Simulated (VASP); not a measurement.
Here is a VASP 6.6.1 calculation.

File INCAR:

```
SYSTEM = CdS
PREC = Accurate
ENCUT = 500
EDIFF = 1E-8
ISMEAR = 0
SIGMA = 0.01
LREAL = .False.
LASPH = .True.
NELM = 120
ALGO = Normal
ISIF = 3
LWAVE = .False.
LCHARG = .False.
GGA = RP
NBANDS = 26
IBRION = 6
NFREE = 2
POTIM = 0.015
NSW = 1
GGA_COMPAT = .False.
```

KPOINTS

```
Automatic mesh
0
Gamma
  6 6 4
  0 0 0
```

The input POSCAR:

```
CdS
1.0
    4.1500000000      0.0000000000      0.0000000000
   -2.0750000000      3.5940050000      0.0000000000
    0.0000000000      0.0000000000      6.7370000000
Cd S
2 2
Direct
    0.3333333333      0.6666666667      0.0000000000
    0.6666666667      0.3333333333      0.5000000000
    0.3333333333      0.6666666667      0.3750000000
    0.6666666667      0.3333333333      0.8750000000
```

Potentials or basis: VASP PAW PBE potentials, release 64 (Cd, S).

Run with:

```bash
$ cat potpaw_PBE.64/Cd/POTCAR potpaw_PBE.64/S/POTCAR > POTCAR
$ mpirun -np 1 vasp_std > vasp.out
```

(1) What does it give for the Voigt bulk modulus?

(2) Predict the highest phonon frequency at Γ, LO-TO splitting left out.

Results:

(1) 67 GPa.

(2) 307 cm⁻¹.

Pressure term: the pressures along x, y and z are 4.4, 4.4 and 5.0 GPa, from OUTCAR's first "in kB" line. With IBRION = 6, VASP's tables follow a convention in which the nine constants of the upper-left block (C11, C12, …, C33) lack the cell's pressure, while stability, moduli and sound speeds follow from the slopes of stress against strain, which include it. So each of those nine had the mean of the pressures along its two axes added, and the others, such as C44, are unchanged. For a stress that isn't hydrostatic this is approximate, and the constants may still be off by about 0.66 GPa. That makes C11 87 GPa in place of 83, and the Voigt bulk modulus 67 GPa in place of 63.

Caveat: the cell is under stress, which shifts elastic constants; the PAW data sets were made with another functional, which shifts forces and pressure a little.

The RPBE elastic-constant run behind this (4 atoms in its input) took 43 min of wall time on one MPI rank of Intel Xeon 8259CL. The host was shared with other jobs, which can slow a run.
